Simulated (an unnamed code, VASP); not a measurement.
**One calculation of ZrC, two programs**

```
Zr C
1.0
     0.00000    2.32121    2.32121
     2.32121    0.00000    2.32121
     2.32121    2.32121    0.00000
Zr C
1 1
Direct
  0.50000 0.50000 0.50000
  0.00000 0.00000 0.00000
```

Alike in both runs: functional LDA; k mesh 11 × 11 × 11; occupations fermi-dirac, width 0.1 eV; no spin polarisation.

The unnamed code relaxed the structure, and its values are those at the end. VASP's run is a single point on that final structure, the one shown.

```csv
,VASP,unnamed code
version,VASP 6.6.1,unnamed code
potentials or method,"VASP PAW LDA potentials, release 64 (Zr_sv, C), cutoff 520 eV",PAW plane waves
valence electrons in the cell,16,16
```

```tsv
	VASP	unnamed code	unnamed code less VASP
gap on the k mesh at the Fermi level (eV)	none	none	-
pressure (GPa)	0.5	0.0	-0.55
```

LDA's correlation is that of Perdew and Zunger in VASP and of Perdew and Wang (1992) in the unnamed code. A gap of «none» marks a metal or a gap that the smearing closes.

Time and hardware:

|  | unnamed code | VASP |
| --- | --- | --- |
| wall time | 4.2 s | not given |
| run on | 2 threads | 1 core |
| processor | Intel Xeon Platinum 8488C (Sapphire Rapids) | Intel Xeon Platinum 8259CL (Skylake/Cascade Lake) |
| launch command | `dft run input.yaml --threads 2 --pin off --max-ram 5632MiB --backend cpu --events-out ev --progress --plain --runs-dir out` | `mpirun -np 1 vasp_std > vasp.out` |

Each run was timed once on a host shared with other jobs, which can slow it. The unnamed code's time covers its whole relaxation, of 8 steps. The unnamed code was a development build.
